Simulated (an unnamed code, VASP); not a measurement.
Two plane-wave programs on Zr3O

INCAR

```
SYSTEM = Zr3O
PREC = Accurate ; ENCUT = 520
EDIFF = 1E-6 ; ISMEAR = 0
SIGMA = 0.15 ; LREAL = .FALSE.
LASPH = .TRUE. ; NELM = 80
ALGO = Normal ; ISIF = 2
LWAVE = .FALSE. ; LCHARG = .FALSE.
GGA = PS ; NBANDS = 52
```

Contents of KPOINTS:

```
Automatic mesh
0
G
  12 12 8
  0 0 0
```

Contents of POSCAR:

```
Zr3O
1.0
    5.1367206727      0.0000000000      0.0000000000
   -2.5683603364      4.4485305947      0.0000000000
    0.0000000000      0.0000000000      5.5684077044
Zr O
6 2
Direct
    0.3393912867      0.0000000000      0.0000000000
    0.3393912867      0.3393912867      0.5000000000
    0.0000000000      0.3393912867      0.0000000000
    0.6606087133      0.0000000000      0.5000000000
    0.6606087133      0.6606087133      0.0000000000
    0.0000000000      0.6606087133      0.5000000000
    0.3333333333      0.6666666667      0.2500000000
    0.6666666667      0.3333333333      0.7500000000
```

Input for the unnamed code:

```yaml
crystal:
  lattice:
    - [5.1367206727, 0.0, 0.0]
    - [-2.5683603364, 4.4485305947, 0.0]
    - [0.0, 0.0, 5.5684077044]
  atoms:
    - { symbol: Zr, position: [0.3393912867, 0.0, 0.0] }
    - { symbol: Zr, position: [0.3393912867, 0.3393912867, 0.5] }
    - { symbol: Zr, position: [0.0, 0.3393912867, 0.0] }
    - { symbol: Zr, position: [0.6606087133, 0.0, 0.5] }
    - { symbol: Zr, position: [0.6606087133, 0.6606087133, 0.0] }
    - { symbol: Zr, position: [0.0, 0.6606087133, 0.5] }
    - { symbol: O, position: [0.3333333333, 0.6666666667, 0.25] }
    - { symbol: O, position: [0.6666666667, 0.3333333333, 0.75] }
basis:
  ecutwfc: 420
kpoints:
  mp_grid: { grid: [12, 12, 8] }
hamiltonian:
  xc: pbesol
scf:
  occupations: { method: gaussian, width: 0.15 }
output:
  forces: true
  stress: true
  eigenvalues: true
```

Change from the starting cell: strain -0.080 along x and y, +0.080 along z, atoms carried along.

Alike in both runs: task single point; functional PBEsol; k mesh 12 × 12 × 8; occupations gaussian, width 0.15 eV; no spin polarisation.

```csv
,VASP,unnamed code
version,VASP 6.6.1,unnamed code
potentials or method,"VASP PAW PBE potentials, release 64 (Zr_sv, O)","scalar-relativistic, plane waves, PAW"
plane-wave cutoff (eV),520,420
valence electrons in the cell,84,84
```

```csv
,VASP,unnamed code,unnamed code less VASP
gap on the k mesh at the Fermi level (eV),none,none,-
pressure (GPa),16.6,16.3,-0.29
"traceless stress, the component that is largest in VASP (GPa)",-12.79,-12.79,-0.002
rms of the force components (eV/Å),0.220,0.211,-0.0092
```

VASP's potentials were made for PBE, not for PBEsol. Atom by atom the forces differ by 0.009 eV/Å (rms over components). A gap of «none» marks a metal or a gap that the smearing closes. The functional is the same, so the differences come from potentials, cutoffs and numerics.

Cost of the runs:

- unnamed code: 12 s of wall time on 2 threads of an Intel Xeon 6975P-C (Granite Rapids), started by `dft run input.yaml --threads 2 --pin off --max-ram 5120MiB --backend cpu --events-out ev --progress --plain --runs-dir out`.

Each time is that of a single run on a shared host, so it is rough. A time includes anything else that the run computed. The unnamed code was a development build. These times show the scale of the cost.
